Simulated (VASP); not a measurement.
# Al4NiPd3 in VASP: further runs, part 2 of 2

VASP 6.6.1. The steps go on from the part before.

**4. Single point, PBE (12.31 Å³/atom)**

This run uses another cell than the first one, of 12.31 Å³/atom.

The input, INCAR:

```
PREC = Accurate ; ENCUT = 520
EDIFF = 1E-6 ; ISMEAR = 0
SIGMA = 0.1 ; LREAL = F
LASPH = T ; NELM = 80
ALGO = Fast ; ISIF = 2
LWAVE = F ; LCHARG = T
GGA = PE ; LELF = T
LVHAR = T ; NBANDS = 36
```

The input, KPOINTS:

```
Automatic mesh
0
Gamma
  10 10 6
```

The input, POSCAR:

```
Al4NiPd3
1.0
    4.0985753598      0.0000000000      0.0000000000
    0.0000000000      4.0985753598      0.0000000000
    0.0000000000      0.0000000000      5.8634345451
Al Ni Pd
4 1 3
Direct
    0.5000000000      0.0000000000      0.7592168261
    0.0000000000      0.5000000000      0.7592168261
    0.5000000000      0.0000000000      0.2407831739
    0.0000000000      0.5000000000      0.2407831739
    0.5000000000      0.5000000000      0.0000000000
    0.0000000000      0.0000000000      0.0000000000
    0.0000000000      0.0000000000      0.5000000000
    0.5000000000      0.5000000000      0.5000000000
```

Potentials or basis: VASP PAW PBE potentials, release 64 (Al, Ni, Pd).

Command:

```console
$ cat potpaw_PBE.64/Al/POTCAR potpaw_PBE.64/Ni/POTCAR potpaw_PBE.64/Pd/POTCAR > POTCAR
$ mpirun -np 1 vasp_std > vasp.out
```

OUTCAR:

```text
PREC = Accurate
   ENCUT = 520
   EDIFF = 1E-6
   ISMEAR = 0
   LREAL = F
   LASPH = T
   NELM = 80
   ISIF = 2
   GGA = PE

 ion  position               nearest neighbor table
   1  0.500  0.000  0.759-   5 2.49   6 2.49   5 2.49   6 2.49   7 2.55   8 2.55   8 2.55   7 2.55
                             3 2.82   2 2.90   2 2.90   2 2.90   2 2.90   3 3.04
   2  0.000  0.500  0.759-   5 2.49   6 2.49   6 2.49   5 2.49   7 2.55   7 2.55   8 2.55   8 2.55
                             4 2.82   1 2.90   1 2.90   1 2.90   1 2.90   4 3.04
   3  0.500  0.000  0.241-   5 2.49   6 2.49   5 2.49   6 2.49   7 2.55   8 2.55   8 2.55   7 2.55
                             1 2.82   4 2.90   4 2.90   4 2.90   4 2.90   1 3.04
   4  0.000  0.500  0.241-   5 2.49   6 2.49   6 2.49   5 2.49   7 2.55   7 2.55   8 2.55   8 2.55
[... 1160 lines left out ...]
  external PRESSURE =     268.5384294 kB  Pullay stress =       0.0000000 kB

 VOLUME and BASIS-vectors are now :
 -----------------------------------------------------------------------------
  energy-cutoff  :      520.00
  volume of cell :       98.50
      direct lattice vectors                 reciprocal lattice vectors
     4.098575360  0.000000000  0.000000000     0.243987218  0.000000000  0.000000000
     0.000000000  4.098575360  0.000000000     0.000000000  0.243987218  0.000000000
     0.000000000  0.000000000  5.863434545     0.000000000  0.000000000  0.170548506

 POSITION                                       TOTAL-FORCE (eV/Angst)
 -----------------------------------------------------------------------------------
      2.04929      0.00000      4.45162        -0.000000     -0.000000      0.010042
      0.00000      2.04929      4.45162         0.000000     -0.000000      0.010042
      2.04929      0.00000      1.41182         0.000000      0.000000     -0.010042
      0.00000      2.04929      1.41182        -0.000000     -0.000000     -0.010042
      2.04929      2.04929      0.00000        -0.000000     -0.000000      0.000000
      0.00000      0.00000      0.00000        -0.000000     -0.000000      0.000000
      0.00000      0.00000      2.93172        -0.000000     -0.000000      0.000000
      2.04929      2.04929      2.93172        -0.000000     -0.000000      0.000000
 -----------------------------------------------------------------------------------
    total drift:                                0.000000      0.000000     -0.000000

  FREE ENERGIE OF THE ION-ELECTRON SYSTEM (eV)
  ---------------------------------------------------
  free  energy   TOTEN  =       -41.4504975444 eV

  energy  without entropy=      -41.4351448621  energy(sigma->0) =      -41.44282120
```

Run time: 2.3 min. Hardware: 1 thread of Intel Xeon 6975P-C (Granite Rapids), shared host; peak memory 0.39 GiB.

What came out:

- Free energy: -41.4505 eV
- Pressure: 26.9 GPa
- Largest force: 0.010 eV/Å
- Band gap on the k mesh: zero (bands 26 and 27 overlap by 3.37 eV)

Forces on the atoms (eV/Å):
```
Al   0.000  0.000  0.010
Al   0.000  0.000  0.010
Al   0.000  0.000 -0.010
Al   0.000  0.000 -0.010
Ni   0.000  0.000  0.000
Pd   0.000  0.000  0.000
Pd   0.000  0.000  0.000
Pd   0.000  0.000  0.000
```

Levels at points of the mesh, in eV from the Fermi level:
| k point | band 24 | band 25 | band 26 | band 27 | band 28 | band 29 |
| --- | --- | --- | --- | --- | --- | --- |
| (0.00, 0.00, 0.00) | -1.36 | -0.97 | 2.14 | 2.20 | 2.20 | 2.26 |
| (0.50, 0.00, 0.00) | -1.45 | -0.91 | -0.76 | 1.07 | 1.27 | 2.70 |
| (0.50, 0.50, 0.00) | -2.12 | -1.88 | -1.49 | -0.96 | -0.81 | 2.09 |
| (0.00, 0.00, 0.50) | -0.66 | -0.12 | -0.12 | 0.55 | 0.95 | 1.94 |
| (0.50, 0.00, 0.50) | -2.31 | 2.16 | 2.40 | 2.62 | 2.75 | 2.84 |
| (0.50, 0.50, 0.50) | -2.19 | -1.04 | -1.01 | -0.97 | -0.88 | 4.67 |

Caveat: the cell stands under pressure. Spin polarisation is off, so any magnetic state and its effect on volume and gap are missing.

**5. Single point, PBE**

The input, INCAR:

```
ALGO     = Fast           # electronic algorithm
EDIFF    = 1E-7           # SCF threshold, eV
ENCUT    = 520            # plane-wave cutoff, eV
GGA      = PE             # functional
ISIF     = 2              # what is computed and relaxed
ISMEAR   = 0              # smearing method
LASPH    = T              # aspherical terms in the spheres
LCHARG   = F              # write CHGCAR
LREAL    = F              # projectors in reciprocal space
LWAVE    = F              # write WAVECAR
NBANDS   = 36             # bands
NELM     = 60             # most SCF steps
PREC     = Accurate       # precision mode
SIGMA    = 0.2            # smearing width, eV
```

The input, KPOINTS:

```
k-points
0
Gamma
  6 6 4
```

The input, POSCAR:

```
Al4NiPd3
1.0
    4.2614206869      0.0013078983     -0.0003373135
    0.0013489789      4.2603363335      0.0001752633
   -0.0002836425      0.0001497544      6.1647922948
Al Ni Pd
4 1 3
Direct
    0.5000160822     -0.0000524434      0.7593097194
    0.0000185540      0.5000008175      0.7592787055
    0.4999495516     -0.0000287162      0.2406796777
    0.0000282479      0.5000779343      0.2407119631
    0.4999565308      0.4999581777      0.0000065757
   -0.0000371878     -0.0000097930     -0.0000065771
    0.0000436097      0.0000465207      0.5000608618
    0.5000246117      0.5000075024      0.4999590741
```

Command:

```console
$ cat potpaw_PBE.64/Al/POTCAR potpaw_PBE.64/Ni/POTCAR potpaw_PBE.64/Pd/POTCAR > POTCAR
$ mpirun -np 1 vasp_std > vasp.out
```

It took 2.1 min on 1 thread of Intel Xeon 6975P-C (Granite Rapids), shared host; peak memory 0.41 GiB.

Results (log left out):

- Free energy: -42.4759 eV
- Pressure: 0.0 GPa
- Band gap on the k mesh: zero (bands 26 and 27 overlap by 3.13 eV)

Forces on the atoms (eV/Å):
```
Al  -0.001  0.001 -0.001
Al   0.000  0.000  0.000
Al   0.002  0.001  0.002
Al  -0.001 -0.003  0.001
Ni   0.001  0.000  0.000
Pd   0.000  0.001  0.000
Pd  -0.001  0.000 -0.002
Pd   0.000  0.000  0.001
```

Levels at points of the mesh, in eV from the Fermi level:
```tsv
k point	band 24	band 25	band 26	band 27	band 28	band 29
(0.00, 0.00, 0.00)	-1.18	-0.95	1.59	2.02	2.25	2.32
(0.50, 0.00, 0.00)	-1.24	-0.97	-0.74	1.03	1.19	2.36
(0.00, 0.50, 0.00)	-1.24	-0.97	-0.74	1.02	1.19	2.36
(0.50, 0.50, 0.00)	-1.83	-1.73	-1.35	-0.90	-0.74	1.76
(0.00, 0.00, 0.50)	-0.48	0.01	0.01	0.33	0.63	1.80
(0.50, 0.00, 0.50)	-1.91	1.97	2.20	2.38	2.49	2.50
(0.00, 0.50, 0.50)	-1.91	1.97	2.19	2.38	2.49	2.50
(0.50, 0.50, 0.50)	-1.84	-0.97	-0.94	-0.93	-0.77	4.26
```

**6. Single point, PBE (12.73 Å³/atom)**

This run uses another cell than the first one, of 12.73 Å³/atom.

The input, INCAR:

```
SYSTEM = Al4NiPd3
PREC = Accurate
ENCUT = 520
EDIFF = 1E-6
ISMEAR = 0
SIGMA = 0.1
LREAL = .False.
LASPH = .True.
NELM = 80
ALGO = Fast
ISIF = 2
LWAVE = .False.
LCHARG = .True.
GGA = PE
LELF = .True.
LVHAR = .True.
NBANDS = 36
```

The input, KPOINTS:

```
Automatic mesh
0
Gamma
  10 10 6
  0 0 0
```

The input, POSCAR:

```
Al4NiPd3
1.0
    4.1446306232      0.0000000000      0.0000000000
    0.0000000000      4.1446306232      0.0000000000
    0.0000000000      0.0000000000      5.9293213469
Al Ni Pd
4 1 3
Direct
    0.5000000000      0.0000000000      0.7592168261
    0.0000000000      0.5000000000      0.7592168261
    0.5000000000      0.0000000000      0.2407831739
    0.0000000000      0.5000000000      0.2407831739
    0.5000000000      0.5000000000      0.0000000000
    0.0000000000      0.0000000000      0.0000000000
    0.0000000000      0.0000000000      0.5000000000
    0.5000000000      0.5000000000      0.5000000000
```

Potentials or basis: VASP PAW PBE potentials, release 64 (Al, Ni, Pd).

Command:

```console
$ cat potpaw_PBE.64/Al/POTCAR potpaw_PBE.64/Ni/POTCAR potpaw_PBE.64/Pd/POTCAR > POTCAR
$ mpirun -np 1 vasp_std > vasp.out
```

It took 2 min on 1 thread of Intel Xeon 6975P-C (Granite Rapids), shared host; peak memory 0.41 GiB.

The run converged. Its results:

```
Free energy            : -41.9181 eV
Pressure               : 18.4 GPa
Band gap on the k mesh : zero (bands 26 and 27 overlap by 3.31 eV)
```

Forces on the atoms (eV/Å):
```
Al   0.000  0.000  0.003
Al   0.000  0.000  0.003
Al   0.000  0.000 -0.003
Al   0.000  0.000 -0.003
Ni   0.000  0.000  0.000
Pd   0.000  0.000  0.000
Pd   0.000  0.000  0.000
Pd   0.000  0.000  0.000
```

Levels at points of the mesh, in eV from the Fermi level:
| k point | band 22 | band 23 | band 24 | band 25 | band 26 | band 27 | band 28 | band 29 | band 30 | band 31 |
| --- | --- | --- | --- | --- | --- | --- | --- | --- | --- | --- |
| (0.00, 0.00, 0.00) | -1.82 | -1.68 | -1.31 | -0.94 | 2.13 | 2.18 | 2.19 | 2.24 | 2.24 | 3.04 |
| (0.50, 0.00, 0.00) | -2.23 | -1.85 | -1.39 | -0.90 | -0.74 | 1.06 | 1.25 | 2.60 | 3.29 | 5.19 |
| (0.50, 0.50, 0.00) | -2.23 | -2.03 | -2.03 | -1.82 | -1.44 | -0.95 | -0.79 | 2.01 | 2.23 | 3.01 |
| (0.00, 0.00, 0.50) | -1.31 | -0.61 | -0.61 | -0.08 | -0.08 | 0.53 | 0.91 | 1.89 | 2.48 | 2.64 |
| (0.50, 0.00, 0.50) | -2.47 | -2.37 | -2.19 | 2.11 | 2.34 | 2.56 | 2.69 | 2.76 | 2.79 | 2.80 |
| (0.50, 0.50, 0.50) | -2.24 | -2.09 | -2.09 | -1.02 | -1.00 | -0.96 | -0.84 | 4.59 | 4.75 | 4.75 |

Caveat: the cell stands under pressure. Spin polarisation is off, so any magnetic state and its effect on volume and gap are missing.

**7. Overview**

```tsv
cell	k mesh	smearing	further INCAR settings	gap on the mesh (eV)	pressure (GPa)	largest force (eV/Å)
a = 4.277, b = 4.277, c = 6.119 Å, 8 atoms	4 × 4 × 4	gaussian 0.1 eV	ALGO = Fast; EDIFF = 1e-06; NBANDS = 36	none	0.0	0.07
a = 4.277, b = 4.277, c = 6.119 Å, 8 atoms	6 × 6 × 4	gaussian 0.2 eV	ALGO = Fast; EDIFF = 1e-07; NBANDS = 36	none	0.0	-
a = 4.099, b = 4.099, c = 5.863 Å, 8 atoms	10 × 10 × 6	gaussian 0.1 eV	ALGO = Fast; EDIFF = 1e-06; NBANDS = 36	none	26.9	0.01
a = 4.261, b = 4.260, c = 6.165 Å, 8 atoms	6 × 6 × 4	gaussian 0.2 eV	ALGO = Fast; EDIFF = 1e-07; NBANDS = 36	none	0.0	-
a = 4.145, b = 4.145, c = 5.929 Å, 8 atoms	10 × 10 × 6	gaussian 0.1 eV	ALGO = Fast; EDIFF = 1e-06; NBANDS = 36	none	18.4	-
```

Alike in all rows: task single point; level PBE; potentials or basis VASP PAW PBE potentials, release 64 (Al, Ni, Pd); no spin polarisation; cutoff (eV) 520.

Caveats: some runs use coarse meshes; the cell stands under pressure (at least some runs).

Absolute energies hang on the potentials; compare differences alone.
